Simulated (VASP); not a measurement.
A run of VASP 6.6.1 is set up as follows.

The input POSCAR:

```
AlNi3
1.0
    3.5230547267      0.0000000000      0.0000000000
    0.0000000000      3.5230547267      0.0000000000
    0.0000000000      0.0000000000      3.5230547267
Ni Al
3 1
Direct
    0.5000000000      0.5000000000      0.0000000000
    0.5000000000      0.0000000000      0.5000000000
    0.0000000000      0.5000000000      0.5000000000
    0.0000000000      0.0000000000      0.0000000000
```

INCAR.step1

```
SYSTEM = AlNi3
ALGO = Normal ; EDIFF = 1E-5
ENCUT = 520 ; GGA = PE
ISIF = 2 ; ISMEAR = -1
ISPIN = 2 ; KPAR = 4
LASPH = .TRUE. ; LMAXMIX = 4
LORBIT = 11 ; LREAL = .FALSE.
LWAVE = .TRUE. ; MAGMOM = 1 1 1 0
NBANDS = 28 ; NELM = 150
PREC = Accurate ; SIGMA = 0.05
```

File INCAR.step2:

```
SYSTEM = AlNi3
AEXX = 0.25 ; ALGO = Normal
EDIFF = 1E-6 ; ENCUT = 520
GGA = PE ; HFSCREEN = 0.3
ISIF = 2 ; ISMEAR = -1
ISPIN = 2 ; ISTART = 1
KPAR = 4 ; LASPH = .TRUE.
LCHARG = .TRUE. ; LHFCALC = .TRUE.
LMAXMIX = 4 ; LORBIT = 11
LREAL = .FALSE. ; LVHAR = .TRUE.
LWAVE = .FALSE. ; MAGMOM = 1 1 1 0
NBANDS = 28 ; NELM = 150
PREC = Accurate ; PRECFOCK = Normal
SIGMA = 0.05
```

KPOINTS

```
k-points
0
G
  4 4 4
  0 0 0
```

Potentials or basis: VASP PAW PBE potentials, release 64 (Ni, Al).

The run is started by

```console
$ cat potpaw_PBE.64/Ni/POTCAR potpaw_PBE.64/Al/POTCAR > POTCAR
$ cp INCAR.step1 INCAR
$ mpirun -np 4 vasp_std > vasp.out
$ cp INCAR.step2 INCAR
$ mpirun -np 4 vasp_std > vasp.out
```

Task: Estimate the net moment.

Result: 0.00 μB per cell.

Task: Estimate the pressure.

Result: 0.3 GPa.

Caveat: the k points lie up to 0.45 Å⁻¹ apart; the moments typed at the start vanished in this run; the PAW data sets were made with another functional, which shifts forces and pressure a little.

Time and hardware: the VASP run behind this (4 atoms in its input) took 23 min of wall time on 4 MPI ranks of virtual AMD Turin. The host was shared, so the time is rough.
